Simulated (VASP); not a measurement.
Write the native input for VASP 6.6.1 that does the following.

```
Task                   : single point
Functional             : PBE
Potentials or basis    : VASP PAW PBE potentials, release 64 (Ni)
Cutoff                 : 520 eV
k mesh                 : 21 × 21 × 21
Occupations            : fermi-dirac, width 0.08 eV
Spin                   : collinear spin, ferromagnetic start
Starting moments       : [1.0] μB
Dipole correction      : no
Further INCAR settings : ALGO = Normal; EDIFF = 1e-06; NBANDS = 15
```

The structure of Ni lies in POSCAR:

```
Ni
1.0
   -1.3025849369      1.3025849369      1.3025849369
    1.3025849369     -1.3025849369      1.3025849369
    1.3025849369      1.3025849369     -1.3025849369
Ni
1
Direct
    0.0000000000      0.0000000000      0.0000000000
```

This isn't the form of Ni at room conditions, which is fcc.

The input as run:

INCAR

```
PREC = Accurate
ENCUT = 520
EDIFF = 1E-6
ISMEAR = -1
SIGMA = 0.08
LREAL = False
LASPH = True
NELM = 150
ALGO = Normal
ISIF = 2
LWAVE = False
LCHARG = True
ISPIN = 2
MAGMOM = 1
LORBIT = 11
LMAXMIX = 4
GGA = PE
LELF = True
LVHAR = True
NBANDS = 15
```

KPOINTS

```
Automatic mesh
0
Gamma
  21 21 21
```

Potentials or basis: VASP PAW PBE potentials, release 64 (Ni).

Launch:

```sh
$ cat potpaw_PBE.64/Ni/POTCAR > POTCAR
$ mpirun -np 1 vasp_std > vasp.out
```

Results of the run:

```json
{
 "Pressure": "68.2 GPa",
 "Band gap on the k mesh": "zero (filled and empty bands overlap)",
 "Net moment": "0.00 μB per cell",
 "Valence electrons inside the program's atomic spheres": "Ni 9.77"
}
```

Caveat: the cell stands under pressure; the moments typed at the start vanished in this run.

It took 70 s on 1 thread of Intel(R) Xeon(R) Platinum 8488C (Sapphire Rapids), on a shared host, peak memory 0.17 GiB.
